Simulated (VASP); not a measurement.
Set up this calculation in VASP 6.6.1, as the native input.

```yaml
Task: single point
Functional: PBE
Potentials_or_basis: VASP PAW PBE potentials, release 64 (La, Si)
Cutoff: 400 eV
k_mesh: 7 × 7 × 7
Occupations: fermi-dirac, width 0.1 eV
Spin: no spin polarisation
Dipole_correction: no
k_mesh_for_the_DOS: 11 × 11 × 11
Occupations_for_the_DOS: tetrahedron
Further_INCAR_settings: ALGO = Normal; EDIFF = 1e-06; NBANDS = 26
```

LaSi6:

```
La Si
1.0
     5.02091    0.00000    0.00000
     0.00000    5.02091    0.00000
     0.00000    0.00000    5.02091
La Si
1 6
Direct
  0.00000 0.00000 0.00000
  0.19853 0.50000 0.50000
  0.50000 0.19853 0.50000
  0.80147 0.50000 0.50000
  0.50000 0.80147 0.50000
  0.50000 0.50000 0.19853
  0.50000 0.50000 0.80147
```

These files were run (other wordings do the same):

POSCAR

```
LaSi6
1.0
    5.0209150000      0.0000000000      0.0000000000
    0.0000000000      5.0209150000      0.0000000000
    0.0000000000      0.0000000000      5.0209150000
La Si
1 6
Direct
    0.0000000000      0.0000000000      0.0000000000
    0.1985300000      0.5000000000      0.5000000000
    0.5000000000      0.1985300000      0.5000000000
    0.8014700000      0.5000000000      0.5000000000
    0.5000000000      0.8014700000      0.5000000000
    0.5000000000      0.5000000000      0.1985300000
    0.5000000000      0.5000000000      0.8014700000
```

INCAR.step1

```
ALGO     = Normal         # electronic algorithm
EDIFF    = 1E-6           # SCF threshold, eV
ENCUT    = 400            # plane-wave cutoff, eV
GGA      = PE             # functional
GGA_COMPAT= F            
ISIF     = 2              # what is computed and relaxed
ISMEAR   = -1             # smearing method
LASPH    = T              # aspherical terms in the spheres
LCHARG   = T              # write CHGCAR
LMAXMIX  = 6              # l up to which the mixer works
LORBIT   = 11             # projections on sites
LREAL    = F              # projectors in reciprocal space
LWAVE    = F              # write WAVECAR
NBANDS   = 26             # bands
NEDOS    = 2001           # points of the DOS
NELM     = 200            # most SCF steps
PREC     = Accurate       # precision mode
SIGMA    = 0.1            # smearing width, eV
```

KPOINTS.step1

```
k-points
0
Gamma
  7 7 7
```

INCAR.step2

```
ALGO     = Normal         # electronic algorithm
EDIFF    = 1E-6           # SCF threshold, eV
ENCUT    = 400            # plane-wave cutoff, eV
GGA      = PE             # functional
GGA_COMPAT= F            
ICHARG   = 11             # starting density
ISIF     = 2              # what is computed and relaxed
ISMEAR   = -5             # smearing method
LASPH    = T              # aspherical terms in the spheres
LCHARG   = F              # write CHGCAR
LMAXMIX  = 6              # l up to which the mixer works
LORBIT   = 11             # projections on sites
LREAL    = F              # projectors in reciprocal space
LWAVE    = F              # write WAVECAR
NBANDS   = 26             # bands
NEDOS    = 1001           # points of the DOS
NELM     = 200            # most SCF steps
PREC     = Accurate       # precision mode
SIGMA    = 0.1            # smearing width, eV
```

KPOINTS.step2

```
k-points
0
Gamma
  11 11 11
```

Potentials or basis: VASP PAW PBE potentials, release 64 (La, Si).

Run with:

```bash
$ cat potpaw_PBE.64/La/POTCAR potpaw_PBE.64/Si/POTCAR > POTCAR
$ cp INCAR.step1 INCAR
$ cp KPOINTS.step1 KPOINTS
$ mpirun -np 1 vasp_std > vasp.out
$ cp INCAR.step2 INCAR
$ cp KPOINTS.step2 KPOINTS
$ mpirun -np 1 vasp_std > vasp.out
```

It gave:

```yaml
Valence_electrons_inside_the_program's_atomic_spheres: La 8.38; Si 1.93
```

Caveat: an odd number of electrons without spin polarisation forces a metal; a magnetic or distorted state may lie lower.

Run time: 2.8 min on 1 thread of Intel(R) Xeon(R) Platinum 8375C CPU @ 2.90GHz (Ice Lake), on a shared host, peak memory 0.28 GiB.
